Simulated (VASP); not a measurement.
# TiSeO in VASP: single point with HSE06

Aim: the single point of TiSeO with HSE06.

All numbers are computed with VASP 6.6.1; they aren't measurements. Logs are shortened: lines on timing, memory, paths and dates and some standing lists are left out, and cuts for length are marked.

## 1. The cell of the first run

The cell holds a slab with vacuum, 3 atoms: a = 3.138 Å, b = 3.138 Å, c = 30.166 Å, α = 90.00°, β = 90.00°, γ = 120.00°.

## 2. Single point, HSE06 (strain -0.5%)

File POSCAR:

```
TiSeO
1.0
    3.1378404021      0.0000000000      0.0000000000
   -1.5689202010      2.7174495012      0.0000000000
    0.0000000000      0.0000000000     30.1661190832
Ti O Se
1 1 1
Direct
    0.3333333333      0.6666666667      0.3090936235
    0.6666666667      0.3333333333      0.3373421983
    0.6666666667      0.3333333333      0.2486080494
```

File INCAR.step1:

```
SYSTEM = TiSeO
PREC = Accurate
ENCUT = 520
EDIFF = 1E-5
ISMEAR = -1
SIGMA = 0.02
LREAL = .False.
LASPH = .True.
NELM = 120
ALGO = Normal
ISIF = 2
LWAVE = .True.
LCHARG = .False.
LDIPOL = .True.
IDIPOL = 3
DIPOL = 0.5 0.5 0.298
GGA = PE
NBANDS = 19
GGA_COMPAT = .False.
NELMDL = -8
```

File INCAR.step2:

```
SYSTEM = TiSeO
PREC = Accurate
ENCUT = 520
EDIFF = 1E-6
ISMEAR = -1
SIGMA = 0.02
LREAL = .False.
LASPH = .True.
NELM = 120
ALGO = Normal
ISIF = 2
LWAVE = .False.
LCHARG = .False.
LDIPOL = .True.
IDIPOL = 3
DIPOL = 0.5 0.5 0.298
GGA = PE
LHFCALC = .True.
HFSCREEN = 0.2079
PRECFOCK = Normal
ISTART = 1
NBANDS = 19
GGA_COMPAT = .False.
```

File KPOINTS:

```
regular mesh
0
Gamma
  6 6 1
  0 0 0
```

Potentials or basis: VASP PAW PBE potentials, release 64 (Ti_sv, O, Se).

Command:

```console
$ cat potpaw_PBE.64/Ti_sv/POTCAR potpaw_PBE.64/O/POTCAR potpaw_PBE.64/Se/POTCAR > POTCAR
$ cp INCAR.step1 INCAR
$ mpirun -np 1 vasp_std > vasp.out
$ cp INCAR.step2 INCAR
$ mpirun -np 1 vasp_std > vasp.out
```

OUTCAR:

```text
SYSTEM = TiSeO
   PREC = Accurate
   ENCUT = 520
   EDIFF = 1E-6
   ISMEAR = -1
   LREAL = .False.
   LASPH = .True.
   NELM = 120
   ISIF = 2
   GGA = PE
   LHFCALC = .True.
   HFSCREEN = 0.2079
   PRECFOCK = Normal
   ISTART = 1

 ion  position               nearest neighbor table
   1  0.333  0.667  0.309-   2 2.00   2 2.00   2 2.00   3 2.57   3 2.57   3 2.57
   2  0.667  0.333  0.337-   1 2.00   1 2.00   1 2.00
   3  0.667  0.333  0.249-   1 2.57   1 2.57   1 2.57

  LATTYP: Found a hexagonal cell.
 ALAT       =     3.1378404021
 C/A-ratio  =     9.6136562787

  Lattice vectors:

 A1 = (   3.1378404021,   0.0000000000,   0.0000000000)
 A2 = (  -1.5689202010,   2.7174495012,   0.0000000000)
 A3 = (   0.0000000000,   0.0000000000,  30.1661190832)

Analysis of symmetry for initial positions (statically):
=====================================================================
 Subroutine PRICEL returns:
 Original cell was already a primitive cell.

 Routine SETGRP: Setting up the symmetry group for a
 hexagonal supercell.

 Subroutine GETGRP returns: Found  6 space group operations
 (whereof  6 operations were pure point group operations)
 out of a pool of 24 trial point group operations.

The static configuration has the point symmetry C_3v.

Analysis of symmetry for dynamics (positions and initial velocities):
=====================================================================
 Subroutine PRICEL returns:
 Original cell was already a primitive cell.

 Routine SETGRP: Setting up the symmetry group for a
 hexagonal supercell.

 Subroutine GETGRP returns: Found  6 space group operations
 (whereof  6 operations were pure point group operations)
 out of a pool of 24 trial point group operations.

The dynamic configuration has the point symmetry C_3v.

 Subroutine INISYM returns: Found  6 space group operations
 (whereof  6 operations are pure point group operations),
 and found     1 'primitive' translations

----------------------------------------------------------------------------------------

                                     Primitive cell

  volume of cell :     257.2242

  direct lattice vectors                    reciprocal lattice vectors
     3.137840402  0.000000000  0.000000000     0.318690523  0.183996059  0.000000000
    -1.568920201  2.717449501  0.000000000     0.000000000  0.367992119  0.000000000
     0.000000000  0.000000000 30.166119083     0.000000000  0.000000000  0.033149773

  length of vectors
     3.137840402  3.137840402 30.166119083     0.367992119  0.367992119  0.033149773

  position of ions in fractional coordinates (direct lattice)
     0.333333333  0.666666667  0.309093623
     0.666666667  0.333333333  0.337342198
     0.666666667  0.333333333  0.248608049

  ion indices of the primitive-cell ions
   primitive index   ion index
                 1           1
                 2           2
                 3           3

----------------------------------------------------------------------------------------

 KPOINTS: regular mesh

Automatic generation of k-mesh.
 Grid dimensions read from file:
 generate k-points for:    6    6    1

 Generating k-lattice:

  Cartesian coordinates                     Fractional coordinates (reciprocal lattice)
     0.053115087  0.030666010  0.000000000     0.166666667  0.000000000  0.000000000
     0.000000000  0.061332020  0.000000000     0.000000000  0.166666667  0.000000000
     0.000000000  0.000000000  0.033149773     0.000000000  0.000000000  1.000000000

  Length of vectors
     0.061332020  0.061332020  0.033149773

  Shift w.r.t. Gamma in fractional coordinates (k-lattice)
     0.000000000  0.000000000  0.000000000

 Subroutine IBZKPT returns following result:
 ===========================================

 Found      7 irreducible k-points:

 Following reciprocal coordinates:
            Coordinates               Weight
  0.000000  0.000000  0.000000      1.000000
  0.166667 -0.000000  0.000000      6.000000
  0.333333 -0.000000  0.000000      6.000000
  0.500000 -0.000000  0.000000      3.000000
  0.166667  0.166667  0.000000      6.000000
  0.333333  0.166667  0.000000     12.000000
  0.333333  0.333333  0.000000      2.000000
   k-points           NKPTS =      7   k-points in BZ     NKDIM =     36   number of bands    NBANDS=     19
   number of dos      NEDOS =    301   number of ions     NIONS =      3
   total plane-waves  NPLWV = 129024
   dimension x,y,z NGX =    24 NGY =   24 NGZ =  224
   dimension x,y,z NGXF=    48 NGYF=   48 NGZF=  448
   ions per type =               1   1   1
   NGX,Y,Z   is equivalent  to a cutoff of  12.72, 12.72, 12.34 a.u.
   NGXF,Y,Z  is equivalent  to a cutoff of  25.43, 25.43, 24.69 a.u.
 SYSTEM =  TiSeO
   PREC   = accura    normal or accurate (medium, high low for compatibility)
   ISTART =      1    job   : 0-new  1-cont  2-samecut
   ICHARG =      0    charge: 1-file 2-atom 10-const
   ISPIN  =      1    spin polarized calculation?
   LNONCOLLINEAR =      F non collinear calculations
   LSORBIT =      F    spin-orbit coupling
   LASPH  =      T    aspherical Exc in radial PAW
   ENCUT  =  520.0 eV  38.22 Ry    6.18 a.u.   5.83  5.83 56.09*2*pi/ulx,y,z
   NELM   =    120;   NELMIN=  2; NELMDL=  0     # of ELM steps
   EDIFF  = 0.1E-05   stopping-criterion for ELM
   LREAL  =      F    real-space projection
   EDIFFG = 0.1E-04   stopping-criterion for IOM
   NSW    =      0    number of steps for IOM
   IBRION =     -1    ionic relax: 0-MD 1-quasi-New 2-CG
   NFREE  =      0    steps in history (QN), initial steepest desc. (CG)
   ISIF   =      2    stress and relaxation
   ISYM   =      3    0-nonsym 1-usesym 2-fastsym
   POTIM  = 0.5000    time-step for ionic-motion
   TEBEG  =    0.0;   TEEND  =   0.0 temperature during run
   PSTRESS=    0.0 pullay stress
   NELECT =      24.0000    total number of electrons
   NUPDOWN=      -1.0000    fix difference up-down
   EMIN   =  10.00;   EMAX   =-10.00  energy-range for DOS
   EFERMI =   0.00;   METHOD = LEGACY
   ISMEAR =    -1;   SIGMA  =   0.02  broadening in eV -4-tet -1-fermi 0-gaus
   EFERMI_NEDOS =   21; number of points for ismear=-14 and -15
   IALGO  =     38    algorithm
   IMIX   =      1    mixing-type and parameters
     AMIX     =   0.40;   BMIX     =  1.00
     AMIX_MAG =   1.60;   BMIX_MAG =  1.00
  volume/ion in A,a.u.               =      85.74       578.61
  Fermi-wavevector in a.u.,A,eV,Ry     =   0.742520  1.403159  7.501375  0.551336
  Thomas-Fermi vector in A             =   1.837418
   LORBIT       =      0    0 simple, 1 ext, 2 COOP (PROOUT), +10 PAW based schemes
   GGA     = PE    functional components
   LHFCALC =     T    Hartree Fock is set to
   PRECFOCK=normal    Normal, Fast or Accurate (Low or Medium for compatibility)
   ENCUT4O =  -1.0   cutoff for four orbital integrals eV
   NKREDX  =     1    reduce k-point grid by
   NKREDY  =     1    reduce k-point grid by
   NKREDZ  =     1    reduce k-point grid by
   AEXX    =    0.2500 exact exchange contribution
   HFSCREEN=    0.2079 screening length (either q_TF or 0.3 A-1)
   HFSCREENC=   0.2079 screening length for correlation (either q_TF or 0.3 A-1)
   ENCUTFOCK=  -1.0 apply spherical cutoff to Coloumb kernel
   IVDW    =     0    specifies the selected vdW correction
   LEPSILON=     F    determine dielectric tensor
   LRPA    =     F    only Hartree local field effects (RPA)
 non-spin polarized calculation
  energy-cutoff  :      520.00
  volume of cell :      257.22
 maximum number of plane-waves:      6956
 NGX is ok and might be reduce to    24
  NGX = 18; NGY = 18; NGZ =180

 number of electron      23.9999993 magnetization

 dipolmoment           0.000000      0.000000     -0.010425 electrons x Angstroem

 Free energy of the ion-electron system (eV)
  ---------------------------------------------------
  ext. energy  EPLUGINS =         0.00000000
  ---------------------------------------------------
  free energy    TOTEN  =       -26.55361874 eV

  energy without entropy =      -26.55361874  energy(sigma->0) =      -26.55361874

 E-fermi :  -3.2420     XC(G=0):  -1.8450

 val. band max:       -3.6826369752   @ k =   0.0000   0.0000   0.0000
 cond. band min:      -2.8097700229   @ k =   0.3333   0.3333   0.0000
 fundamental gap:      0.8728669523
 Fermi energy:        -3.2419599426

 k-point     1 :       0.0000    0.0000    0.0000
  band No.  band energies     occupation
      1     -66.1267      2.00000
      2     -40.6717      2.00000
      3     -40.6717      2.00000
      4     -40.6432      2.00000
      5     -25.2153      2.00000
      6     -19.1379      2.00000
      7     -10.3458      2.00000
      8      -9.6826      2.00000
      9      -9.6826      2.00000
     10      -6.7801      2.00000
     11      -3.6826      2.00000
     12      -3.6826      2.00000
     13      -0.8329      0.00000
     14       0.0972      0.00000
     15       0.0972      0.00000
     16       0.7227      0.00000
     17       0.7227      0.00000
     18       1.0828      0.00000
     19       1.8420      0.00000

 k-point     2 :       0.1667   -0.0000    0.0000
  band No.  band energies     occupation
      1     -66.1165      2.00000
      2     -40.7742      2.00000
      3     -40.6918      2.00000
      4     -40.6207      2.00000
      5     -25.0855      2.00000
      6     -18.7395      2.00000
      7     -10.1503      2.00000
      8      -9.9187      2.00000
      9      -9.5444      2.00000
     10      -6.4319      2.00000
     11      -4.9998      2.00000
     12      -4.0366      2.00000
     13      -1.5406      0.00000
     14      -0.6762      0.00000
     15       0.0173      0.00000
     16       0.5241      0.00000
     17       0.7103      0.00000
     18       1.7704      0.00000
     19       2.4268      0.00000

 k-point     3 :       0.3333   -0.0000    0.0000
  band No.  band energies     occupation
      1     -66.0961      2.00000
      2     -40.9673      2.00000
      3     -40.7317      2.00000
      4     -40.5821      2.00000
      5     -24.8499      2.00000
      6     -17.7022      2.00000
      7     -10.5061      2.00000
      8      -9.4346      2.00000
      9      -9.3197      2.00000
     10      -7.9523      2.00000
     11      -5.7752      2.00000
     12      -4.4695      2.00000
     13      -2.4659      0.00000
     14      -0.8167      0.00000
     15      -0.4647      0.00000
     16       0.3284      0.00000
     17       0.9721      0.00000
     18       3.3959      0.00000
     19       4.0093      0.00000

 k-point     4 :       0.5000   -0.0000    0.0000
  band No.  band energies     occupation
      1     -66.0859      2.00000
      2     -41.0614      2.00000
      3     -40.7515      2.00000
      4     -40.5627      2.00000
      5     -24.7442      2.00000
      6     -16.9571      2.00000
      7     -10.7442      2.00000
      8      -9.5973      2.00000
      9      -9.2397      2.00000
     10      -8.9521      2.00000
     11      -5.5148      2.00000
     12      -4.5909      2.00000
     13      -2.5068      0.00000
     14      -0.7779      0.00000
     15      -0.5772      0.00000
     16      -0.0092      0.00000
     17       0.9538      0.00000
     18       3.6721      0.00000
     19       4.9096      0.00000

 k-point     5 :       0.1667    0.1667    0.0000
  band No.  band energies     occupation
      1     -66.1013      2.00000
      2     -40.9032      2.00000
      3     -40.7390      2.00000
      4     -40.5917      2.00000
      5     -24.9052      2.00000
      6     -18.0082      2.00000
      7     -10.2722      2.00000
      8      -9.7449      2.00000
      9      -9.3372      2.00000
     10      -6.8018      2.00000
     11      -5.9953      2.00000
     12      -4.9576      2.00000
     13      -2.2821      0.00000
     14      -0.9852      0.00000
     15      -0.3755      0.00000
     16       0.4194      0.00000
     17       0.8698      0.00000
     18       2.9347      0.00000
     19       3.5219      0.00000

 k-point     6 :       0.3333    0.1667    0.0000
  band No.  band energies     occupation
      1     -66.0859      2.00000
      2     -41.0178      2.00000
      3     -40.7971      2.00000
      4     -40.5629      2.00000
      5     -24.7422      2.00000
      6     -16.9990      2.00000
      7     -10.4234      2.00000
      8      -9.5600      2.00000
      9      -9.2245      2.00000
     10      -8.5631      2.00000
     11      -6.1307      2.00000
     12      -5.4349      2.00000
     13      -2.5538      0.00000
     14      -0.8278      0.00000
     15      -0.5747      0.00000
     16       0.1845      0.00000
     17       0.6929      0.00000
     18       4.3285      0.00000
     19       5.2381      0.00000

 k-point     7 :       0.3333    0.3333    0.0000
  band No.  band energies     occupation
      1     -66.0808      2.00000
      2     -40.9972      2.00000
      3     -40.8764      2.00000
      4     -40.5535      2.00000
      5     -24.6900      2.00000
      6     -16.5912      2.00000
      7     -10.2476      2.00000
      8      -9.4318      2.00000
      9      -9.0264      2.00000
     10      -8.5675      2.00000
     11      -7.8922      2.00000
     12      -5.3066      2.00000
     13      -2.8098      0.00000
     14      -0.9839      0.00000
     15      -0.3859      0.00000
     16       0.3891      0.00000
     17       0.5385      0.00000
     18       4.8971      0.00000
     19       5.6802      0.00000

------------------------ aborting loop because EDIFF is reached ----------------------------------------

 vacuum level on the upper side and lower side of the slab       (xc-potential included)        -0.108         0.109

  FORCE on cell =-STRESS in cart. coord.  units (eV):
  Direction    XX          YY          ZZ          XY          YZ          ZX
  --------------------------------------------------------------------------------------
  -------------------------------------------------------------------------------------
  Total        0.1121089      0.1121089     -0.8480019      0.0000000      0.0000000     -0.0000000
  in kB        0.6982949      0.6982949     -5.2819666      0.0000000      0.0000000     -0.0000000
  external PRESSURE =      -1.2951256 kB  Pullay stress =       0.0000000 kB

 VOLUME and BASIS-vectors are now :
 -----------------------------------------------------------------------------
  energy-cutoff  :      520.00
  volume of cell :      257.22
      direct lattice vectors                 reciprocal lattice vectors
     3.137840402  0.000000000  0.000000000     0.318690523  0.183996059  0.000000000
    -1.568920201  2.717449501  0.000000000     0.000000000  0.367992119  0.000000000
     0.000000000  0.000000000 30.166119083     0.000000000  0.000000000  0.033149773

 POSITION                                       TOTAL-FORCE (eV/Angst)
 -----------------------------------------------------------------------------------
     -0.00000      1.81163      9.32416         0.000000     -0.000000     -0.170103
      1.56892      0.90582     10.17630        -0.000000      0.000000     -0.180968
      1.56892      0.90582      7.49954        -0.000000      0.000000      0.351071
 -----------------------------------------------------------------------------------
    total drift:                                0.000001     -0.000000      0.000949

  FREE ENERGIE OF THE ION-ELECTRON SYSTEM (eV)
  ---------------------------------------------------
  free  energy   TOTEN  =       -26.5536187442 eV

  energy  without entropy=      -26.5536187442  energy(sigma->0) =      -26.55361874

 vacuum level on the upper side and lower side of the slab         1.914         2.136
```

It took 64 min on 1 thread of Intel Xeon Platinum 8259CL at 2.50GHz (Skylake/Cascade Lake), shared host; peak memory 0.52 GiB.

Results:

- Free energy: -26.5536 eV
- Largest force: 0.351 eV/Å
- Band gap on the k mesh: 0.87 eV (least direct gap 2.00 eV)

Forces in eV/Å, atoms in the order of the input:
```
Ti   0.000  0.000 -0.170
O    0.000  0.000 -0.181
Se   0.000  0.000  0.351
```

Levels at points of the mesh, in eV from the valence-band top:
| k point | band 10 | band 11 | band 12 | band 13 | band 14 | band 15 |
| --- | --- | --- | --- | --- | --- | --- |
| (0.00, 0.00, 0.00) | -3.10 | 0.00 | 0.00 | 2.85 | 3.78 | 3.78 |
| (0.50, 0.00, 0.00) | -5.27 | -1.83 | -0.91 | 1.18 | 2.90 | 3.11 |

Caveat: the cell differs from its parent crystal (strain -0.5%); the PAW data sets were made with another functional, which shifts forces and pressure a little.
